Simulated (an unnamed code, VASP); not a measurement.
# AlN: VASP beside the unnamed code

Contents of INCAR:

```
SYSTEM = AlN
  PREC = Accurate
  ENCUT = 520
  EDIFF = 1E-7
  ISMEAR = 0
  SIGMA = 0.05
  LREAL = .FALSE.
  LASPH = .TRUE.
  NELM = 100
  ALGO = Normal
  ISIF = 2
  LWAVE = .FALSE.
  LCHARG = .FALSE.
  GGA = CA
  NBANDS = 26
```

KPOINTS

```
regular mesh
0
G
  8 6 4
  0 0 0
```

File POSCAR:

```
AlN
1.0
   -1.6378403119      2.8368226349      0.0000000000
    0.0000000000      0.0000000000      4.1006264518
    4.9135209358      2.8368226349      0.0000000000
Al N
4 4
Direct
    0.6223484052      0.7500000000      0.1317400118
    1.0000000000      0.7500000000      0.6666666667
    0.0000000000      0.2500000000      0.3333333333
    0.5000000000      0.2500000000      0.8333333333
    0.5000000000      0.2500000000      0.1666666667
    1.0000000000      0.2500000000      0.6666666667
    0.0000000000      0.7500000000      0.3333333333
    0.5000000000      0.7500000000      0.8333333333
```

Input for the unnamed code:

```yaml
crystal:
  lattice:
    - [-1.6378403119, 2.8368226349, 0.0]
    - [0.0, 0.0, 4.1006264518]
    - [4.9135209358, 2.8368226349, 0.0]
  atoms:
    - { symbol: Al, position: [0.6223484052, 0.75, 0.1317400118] }
    - { symbol: Al, position: [1.0, 0.75, 0.6666666667] }
    - { symbol: Al, position: [0.0, 0.25, 0.3333333333] }
    - { symbol: Al, position: [0.5, 0.25, 0.8333333333] }
    - { symbol: "N", position: [0.5, 0.25, 0.1666666667] }
    - { symbol: "N", position: [1.0, 0.25, 0.6666666667] }
    - { symbol: "N", position: [0.0, 0.75, 0.3333333333] }
    - { symbol: "N", position: [0.5, 0.75, 0.8333333333] }
basis:
  ecutwfc: 420
kpoints:
  mp_grid: { grid: [8, 6, 4] }
hamiltonian:
  xc: lda
  pseudopotentials: { kind: paw, paw: { folder: soft_1 } }
scf:
  occupations: { method: gaussian, width: 0.05 }
output:
  forces: true
  stress: true
  eigenvalues: true
```

Alike in both runs: task single point; functional LDA; k mesh 8 × 6 × 4; occupations gaussian, width 0.05 eV; no spin polarisation.

|  | VASP | unnamed code |
| --- | --- | --- |
| version | VASP 6.6.1 | unnamed code |
| potentials or method | VASP PAW LDA potentials, release 64 (Al, N) | scalar-relativistic, plane waves, PAW |
| plane-wave cutoff (eV) | 520 | 420 |
| valence electrons in the cell | 32 | 32 |

```csv
,VASP,unnamed code,unnamed code less VASP
gap on the k mesh at the Fermi level (eV),2.96,2.96,0.000
least direct gap on the mesh (eV),2.96,2.96,0.000
pressure (GPa),6.4,5.6,-0.81
"traceless stress, the component that is largest in VASP (GPa)",8.71,8.34,-0.365
rms of the force components (eV/Å),1.425,1.395,-0.0296
```

The unnamed code warns that its potentials were made for another functional, while VASP's fit it. LDA's correlation is that of Perdew and Zunger in VASP and of Perdew and Wang (1992) in the unnamed code. Atom by atom the forces differ by 0.034 eV/Å (rms over components).

How long it took:

|  | VASP | unnamed code |
| --- | --- | --- |
| wall time | not given | 10 s |
| run on | 1 core | 2 threads |
| processor | Intel Xeon Platinum 8375C (Ice Lake) | Arm Neoverse N1 |
| launch command | `mpirun -np 1 vasp_std > vasp.out` | `dft run input.yaml --threads 2 --pin off --max-ram 4096MiB --backend cpu --events-out ev --progress --plain --runs-dir out` |

Each run was timed once on a shared host, so it is rough. A run may also have computed things that aren't shown. The unnamed code was a development build.
